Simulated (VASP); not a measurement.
Set up this calculation in VASP 6.6.1, as the native input.

```yaml
Task: single point
Functional: RPBE
Dispersion: D3(BJ)
Potentials_or_basis: VASP PAW PBE potentials, release 64 (Cd, O)
Cutoff: 600 eV
k_mesh: 10 × 10 × 10
Occupations: fermi-dirac, width 0.05 eV
Spin: no spin polarisation
Dipole_correction: no
Further_INCAR_settings: ALGO = Normal; EDIFF = 1e-06; NBANDS = 16
```

The structure of CdO lies in POSCAR:

```
CdO
1.0
    0.0000000000      2.3650600561      2.3650600561
    2.3650600561      0.0000000000      2.3650600561
    2.3650600561      2.3650600561      0.0000000000
Cd O
1 1
Direct
    0.0000000000      0.0000000000      0.0000000000
    0.5000000000      0.5000000000      0.5000000000
```

These files were run (other wordings do the same):

INCAR

```
PREC = Accurate ; ENCUT = 600
EDIFF = 1E-6 ; ISMEAR = -1
SIGMA = 0.05 ; LREAL = False
LASPH = True ; NELM = 120
ALGO = Normal ; ISIF = 2
LWAVE = False ; LCHARG = False
GGA = RP ; IVDW = 12
NBANDS = 16 ; GGA_COMPAT = False
```

KPOINTS

```
regular mesh
0
Gamma
  10 10 10
```

Potentials or basis: VASP PAW PBE potentials, release 64 (Cd, O).

Launch:

```sh
$ cat potpaw_PBE.64/Cd/POTCAR potpaw_PBE.64/O/POTCAR > POTCAR
$ mpirun -np 1 vasp_std > vasp.out
```

Results of the run:

* Pressure: -11.9 GPa
* Band gap on the k mesh: zero (bands 9 and 10 overlap by 0.39 eV)
* Dispersion energy per atom: -1.203 eV

Caveat: the cell stands under tension; semilocal functionals underestimate gaps, so a narrow gap can read as zero; the PAW data sets were made with another functional, which shifts forces and pressure a little.

Run time: 20 s on 1 thread of AMD EPYC 9R14 (Zen 4), with other jobs on the host, peak memory 0.15 GiB.
